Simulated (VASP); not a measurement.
Runs of VASP 6.6.1 on FrCl. The structure is that of space group Fm-3m (No. 225), or close to it. The cells are those of the table. 

```csv
level,cell,k mesh,gap on the mesh (eV),pressure (GPa)
PBE,"a = 5.524 Å, angles 60.0°, 2 atoms",4 × 4 × 4,3.80,-1.5
PBE,"a = 5.248 Å, angles 60.0°, 2 atoms",4 × 4 × 4,(c),-0.8
PBE,"a = 5.042 Å, angles 60.0°, 2 atoms",6 × 6 × 6,(a),0.5
PBE,"a = 5.431 Å, angles 60.0°, 2 atoms",4 × 4 × 4,3.91,-1.4
PBE,"a = 5.543 Å, angles 60.0°, 2 atoms",4 × 4 × 4,3.78,-1.5
PBE,"a = 5.016 Å, angles 60.0°, 2 atoms",6 × 6 × 6,4.30,0.7
PBE,"a = 5.159 Å, angles 60.0°, 2 atoms",4 × 4 × 4,4.18,-0.3
PBE+D3(BJ),"a = 5.111 Å, angles 60.0°, 2 atoms",6 × 6 × 6,4.22,-0.6
PBE,"a = 5.339 Å, angles 60.0°, 2 atoms",4 × 4 × 4,4.02,(b)
PBE,"a = 5.111 Å, angles 60.0°, 2 atoms",4 × 4 × 4,4.22,0.0
PBE,"a = 5.077 Å, angles 60.0°, 2 atoms",6 × 6 × 6,4.25,0.2
PBE,"a = 5.111 Å, angles 60.0°, 2 atoms",6 × 6 × 6,4.22,0.0
```

Alike in all rows: task single point; potentials or basis VASP PAW PBE potentials, release 64 (Fr_sv, Cl); no spin polarisation; cutoff (eV) 500; smearing gaussian 0.05 eV.

Task: Fill in the values left out.

Result: (a) 4.28; (b) -1.1; (c) 4.10.

Caveats: spin-orbit coupling is left out, which moves the levels of the heavy elements; three body term missing (at least some runs).

A k mesh can miss the band edges, and the runs leave out spin-orbit coupling on Fr.

Wall time of the runs with 2 atoms in the input: PBE single point (11 runs), 38 to 84 s each; PBE+D3(BJ) single point, 64 s. They ran on one MPI rank of Intel Xeon 8259CL. Launch command: `mpirun -np 1 vasp_std > vasp.out`. This isn't a like-for-like benchmark. The hosts were shared with other jobs, which can slow a run.
